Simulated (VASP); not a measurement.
# Cu (C2/m) in VASP: further runs

The runs below take Cu through single point, with PBEsol.

Program: VASP 6.6.1. These are calculated values, not measurements. Logs are shortened: lines on timing, memory, paths and dates and some standing lists are left out, and cuts for length are marked.

### 1 The cell of the first run

The structure is monoclinic, space group C2/m (No. 12). Conventional cell: a = 3.850 Å, b = 2.890 Å, c = 2.721 Å, α = 90.00°, β = 131.44°, γ = 90.00°. Within 3.2 Å of Cu (site symmetry 2/m) lie 14 Cu at 2.41 to 2.89 Å.

### 2 Single point, PBEsol (strain -0.0600 x Voigt [0, 0, 0, 0, 1, 0])

File INCAR:

```
PREC = Accurate ; ENCUT = 520
EDIFF = 1E-6 ; ISMEAR = 0
SIGMA = 0.15 ; LREAL = F
LASPH = T ; NELM = 60
ALGO = Fast ; ISIF = 2
LWAVE = F ; LCHARG = T
GGA = PS ; LELF = T
LVHAR = T ; NBANDS = 12
```

File KPOINTS:

```
Automatic mesh
0
Gamma
  30 30 30
```

File POSCAR:

```
Cu
1.0
   -1.4858919456      1.4450917296      1.4033599510
    1.4042915136     -1.4450917296      1.3166544472
    1.4858919456      1.4450917296     -1.4033599510
Cu
1
Direct
    0.0000000000      0.0000000000      0.0000000000
```

Potentials or basis: VASP PAW PBE potentials, release 64 (Cu).

On the command line:

```
$ cat potpaw_PBE.64/Cu/POTCAR > POTCAR
$ mpirun -np 1 vasp_std > vasp.out
```

OUTCAR:

```text
PREC = Accurate
   ENCUT = 520
   EDIFF = 1E-6
   ISMEAR = 0
   LREAL = F
   LASPH = T
   NELM = 60
   ISIF = 2
   GGA = PS

 ion  position               nearest neighbor table
   1  0.000  0.000  0.000-

  LATTYP: Found a base centered monoclinic cell.
 ALAT       =     3.8499940719
 B/A-ratio  =     0.7506981583
 C/A-ratio  =     0.7068161869
 COS(beta)  =    -0.6617945525

  Lattice vectors:

 A1 = (  -1.4042915136,   1.4450917296,  -1.3166544472)
 A2 = (  -1.4042915136,  -1.4450917296,  -1.3166544472)
 A3 = (  -0.0816004320,   0.0000000000,   2.7200143982)

Analysis of symmetry for initial positions (statically):
=====================================================================
 Subroutine PRICEL returns:
 Original cell was already a primitive cell.

 Routine SETGRP: Setting up the symmetry group for a
 base centered monoclinic supercell.

 Subroutine GETGRP returns: Found  4 space group operations
 (whereof  4 operations were pure point group operations)
 out of a pool of  4 trial point group operations.

The static configuration has the point symmetry C_2h.

Analysis of symmetry for dynamics (positions and initial velocities):
=====================================================================
 Subroutine PRICEL returns:
 Original cell was already a primitive cell.

 Routine SETGRP: Setting up the symmetry group for a
 base centered monoclinic supercell.

 Subroutine GETGRP returns: Found  4 space group operations
 (whereof  4 operations were pure point group operations)
 out of a pool of  4 trial point group operations.

The dynamic configuration has the point symmetry C_2h.

 Subroutine INISYM returns: Found  4 space group operations
 (whereof  4 operations are pure point group operations),
 and found     1 'primitive' translations

----------------------------------------------------------------------------------------

                                     Primitive cell

  volume of cell :      11.3501

  direct lattice vectors                    reciprocal lattice vectors
    -1.485891946  1.445091730  1.403359951     0.011039289  0.345998797  0.367976291
     1.404291514 -1.445091730  1.316654447     0.357349765  0.000000000  0.378365606
     1.485891946  1.445091730 -1.403359951     0.346310476  0.345998797  0.010389314

  length of vectors
     2.503114886  2.407052907  2.503114886     0.505216374  0.520441530  0.489646864

  position of ions in fractional coordinates (direct lattice)
     0.000000000  0.000000000  0.000000000

[... 83 lines left out ...]
   POTIM  = 0.5000    time-step for ionic-motion
   TEBEG  =    0.0;   TEEND  =   0.0 temperature during run
   PSTRESS=    0.0 pullay stress
   NELECT =      11.0000    total number of electrons
   NUPDOWN=      -1.0000    fix difference up-down
   EMIN   =  10.00;   EMAX   =-10.00  energy-range for DOS
   EFERMI =   0.00;   METHOD = LEGACY
   ISMEAR =     0;   SIGMA  =   0.15  broadening in eV -4-tet -1-fermi 0-gaus
   EFERMI_NEDOS =   21; number of points for ismear=-14 and -15
   IALGO  =     68    algorithm
   IMIX   =      4    mixing-type and parameters
     AMIX     =   0.40;   BMIX     =  1.00
     AMIX_MAG =   1.60;   BMIX_MAG =  1.00
  volume/ion in A,a.u.               =      11.35        76.59
  Fermi-wavevector in a.u.,A,eV,Ry     =   1.620088  3.061523 35.711030  2.624687
  Thomas-Fermi vector in A             =   2.714084
   LORBIT       =      0    0 simple, 1 ext, 2 COOP (PROOUT), +10 PAW based schemes
   GGA     = PS    functional components
   LHFCALC =     F    Hartree Fock is set to
   AEXX    =    0.0000 exact exchange contribution
   IVDW    =     0    specifies the selected vdW correction
   LEPSILON=     F    determine dielectric tensor
   LRPA    =     F    only Hartree local field effects (RPA)
 non-spin polarized calculation
 RMM-DIIS sequential band-by-band and
 Gauss-broadening in eV      SIGMA  =   0.15
  energy-cutoff  :      520.00
  volume of cell :       11.35
 maximum number of plane-waves:       321
   NGX =  9   NGY =  9   NGZ =  9

 number of electron      10.9999999 magnetization

 Free energy of the ion-electron system (eV)
  ---------------------------------------------------
  ext. energy  EPLUGINS =         0.00000000
  ---------------------------------------------------
  free energy    TOTEN  =        -4.25904539 eV

  energy without entropy =       -4.25575803  energy(sigma->0) =       -4.25740171

 E-fermi :   7.8936     XC(G=0): -13.1406

 val. band max:        7.8925476529   @ k =   0.4000  -0.2333   0.2000
 cond. band min:       7.8941051956   @ k =  -0.4667   0.3667   0.2000
 fundamental gap:      0.0015575427
 Fermi energy:         7.8936307320

 k-point     1 :       0.0000    0.0000    0.0000
  band No.  band energies     occupation
      1      -1.7878      2.00000
      2       4.3892      2.00000
      3       4.7356      2.00000
      4       4.8802      2.00000
      5       5.6163      2.00000
      6       5.8939      2.00000
      7      32.3339      0.00000
      8      32.7049      0.00000
      9      34.0050      0.00000
     10      36.4886      0.00000
     11      36.6498      0.00000
     12      37.0761      0.00000
[... 331 lines left out ...]
 k-point    24 :       0.2333    0.0333   -0.0000
  band No.  band energies     occupation
      1       0.6262      2.00000
      2       4.2050      2.00000
      3       4.6400      2.00000
      4       5.5104      2.00000
      5       5.6557      2.00000
      6       5.7973      2.00000
      7      22.1659      0.00000
      8      27.2858      0.00000
      9      29.6121      0.00000
     10      30.2285      0.00000
     11      33.4214      0.00000
     12      37.6088      0.00000

 [... further k-points ...]

------------------------ aborting loop because EDIFF is reached ----------------------------------------

  FORCE on cell =-STRESS in cart. coord.  units (eV):
  Direction    XX          YY          ZZ          XY          YZ          ZX
  --------------------------------------------------------------------------------------
  -------------------------------------------------------------------------------------
  Total        0.0913927      0.1334757      0.0869981      0.0000000      0.0000000      0.4458733
  in kB       12.9009357     18.8413338     12.2805924      0.0000000      0.0000000     62.9391779
  external PRESSURE =      14.6742873 kB  Pullay stress =       0.0000000 kB

 VOLUME and BASIS-vectors are now :
 -----------------------------------------------------------------------------
  energy-cutoff  :      520.00
  volume of cell :       11.35
      direct lattice vectors                 reciprocal lattice vectors
    -1.485891946  1.445091730  1.403359951     0.011039289  0.345998797  0.367976291
     1.404291514 -1.445091730  1.316654447     0.357349765  0.000000000  0.378365606
     1.485891946  1.445091730 -1.403359951     0.346310476  0.345998797  0.010389314

 POSITION                                       TOTAL-FORCE (eV/Angst)
 -----------------------------------------------------------------------------------
      0.00000      0.00000      0.00000         0.000000      0.000000      0.000000
 -----------------------------------------------------------------------------------
    total drift:                                0.000000      0.000000     -0.000000

  FREE ENERGIE OF THE ION-ELECTRON SYSTEM (eV)
  ---------------------------------------------------
  free  energy   TOTEN  =        -4.2590453923 eV

  energy  without entropy=       -4.2557580270  energy(sigma->0) =       -4.25740171
```

OSZICAR:

```text
N       E                     dE             d eps       ncg     rms          rms(c)
DAV:   1     0.416711871761E+02    0.41671E+02   -0.53866E+03187508   0.155E+03
DAV:   2    -0.401839796390E+01   -0.45690E+02   -0.42162E+02173572   0.205E+02
DAV:   3    -0.533502736376E+01   -0.13166E+01   -0.13076E+01193308   0.397E+01
DAV:   4    -0.534279058683E+01   -0.77632E-02   -0.77621E-02188604   0.270E+00
DAV:   5    -0.534286057166E+01   -0.69985E-04   -0.69985E-04194984   0.261E-01    0.830E+00
RMM:   6    -0.463394996965E+01    0.70891E+00   -0.34601E+00210441   0.345E+01    0.451E+00
RMM:   7    -0.427615669652E+01    0.35779E+00   -0.47361E-01208508   0.124E+01    0.107E+00
RMM:   8    -0.426096928432E+01    0.15187E-01   -0.16043E-02216270   0.130E+00    0.322E-01
RMM:   9    -0.425898198230E+01    0.19873E-02   -0.36684E-03218519   0.114E+00    0.199E-02
RMM:  10    -0.425903472689E+01   -0.52745E-04   -0.47532E-04220316   0.303E-01    0.131E-02
RMM:  11    -0.425904380431E+01   -0.90774E-05   -0.88120E-05234666   0.111E-01    0.793E-03
RMM:  12    -0.425904515525E+01   -0.13509E-05   -0.10671E-05220853   0.385E-02    0.229E-03
RMM:  13    -0.425904539229E+01   -0.23703E-06   -0.19584E-06159093   0.150E-02
   1 F= -.42590454E+01 E0= -.42574017E+01  d E =-.328737E-02
```

stdout:

```text
POSCAR found type information on POSCAR Cu
 POSCAR found :  1 types and       1 ions
 scaLAPACK will be used
 -----------------------------------------------------------------------------
|                                                                             |
|                                                                             |
|     You enforced a specific xc type in the INCAR file but a different       |
[... 27 lines left out ...]
WARNING in EDDRMM: call to ZHEGV failed, returncode =   6  3      9
WARNING in EDDRMM: call to ZHEGV failed, returncode =   6  3     10
WARNING in EDDRMM: call to ZHEGV failed, returncode =   6  3     10
WARNING in EDDRMM: call to ZHEGV failed, returncode =   6  3      9
WARNING in EDDRMM: call to ZHEGV failed, returncode =   6  3     11
WARNING in EDDRMM: call to ZHEGV failed, returncode =   6  3     10
WARNING in EDDRMM: call to ZHEGV failed, returncode =   6  3     10
```

Run time: 9.7 min. Hardware: 1 thread of Intel Xeon Platinum 8488C (Sapphire Rapids), shared host; peak memory 0.97 GiB.

Results:

```yaml
Free_energy: -4.2590 eV
Pressure: 1.5 GPa
Band_gap_on_the_k_mesh: zero (an odd number of electrons rules out a gap without spin polarisation)
```

Caveat: the cell differs from its parent crystal (strain -0.0600 x Voigt [0, 0, 0, 0, 1, 0]); the PAW data sets were made with another functional, which shifts forces and pressure a little.

### 3 Single point, PBEsol (strain +0.0450 x Voigt [0, 0, 0, 0, 1, 0])

File INCAR:

```
SYSTEM = Cu
PREC = Accurate
ENCUT = 520
EDIFF = 1E-7
ISMEAR = 0
SIGMA = 0.15
LREAL = .False.
LASPH = .True.
NELM = 80
ALGO = Fast
ISIF = 2
LWAVE = .False.
LCHARG = .True.
GGA = PS
LELF = .True.
LVHAR = .True.
NBANDS = 12
```

File KPOINTS:

```
Automatic mesh
0
Gamma
  30 30 30
  0 0 0
```

File POSCAR:

```
Cu
1.0
   -1.4144915676      1.4450917296      1.3274926352
    1.4756918916     -1.4450917296      1.3925217630
    1.4144915676      1.4450917296     -1.3274926352
Cu
1
Direct
    0.0000000000      0.0000000000      0.0000000000
```

Potentials or basis: VASP PAW PBE potentials, release 64 (Cu).

On the command line:

```
$ cat potpaw_PBE.64/Cu/POTCAR > POTCAR
$ mpirun -np 1 vasp_std > vasp.out
```

It took 9.6 min on 1 thread of Intel Xeon Platinum 8488C (Sapphire Rapids), shared host; peak memory 0.97 GiB.

The run converged. Its results:

* Free energy: -4.2649 eV
* Pressure: 1.4 GPa
* Band gap on the k mesh: zero (an odd number of electrons rules out a gap without spin polarisation)

Stress tensor (GPa, compression positive):
```
 1.29  0.00 -4.66
 0.00  1.65  0.00
-4.66  0.00  1.31
```

Levels at points of the mesh, in eV from the Fermi level:
```csv
k point,band 4,band 5,band 6,band 7,band 8,band 9
"(0.00, 0.00, 0.00)",-3.05,-2.29,-2.01,24.59,24.79,26.22
"(0.50, 0.00, 0.00)",-1.91,-1.37,-0.54,4.81,16.52,18.26
"(0.00, 0.50, 0.00)",-1.85,-1.42,-0.89,4.29,17.68,17.94
"(0.50, 0.50, 0.00)",-2.10,-1.40,-1.02,4.13,18.24,20.00
"(0.50, 0.00, 0.50)",-1.97,-1.30,-0.17,5.33,16.92,16.94
"(0.50, 0.50, 0.50)",-1.57,-1.42,7.57,7.59,9.99,13.30
```

Caveat: the cell differs from its parent crystal (strain +0.0450 x Voigt [0, 0, 0, 0, 1, 0]); the PAW data sets were made with another functional, which shifts forces and pressure a little.
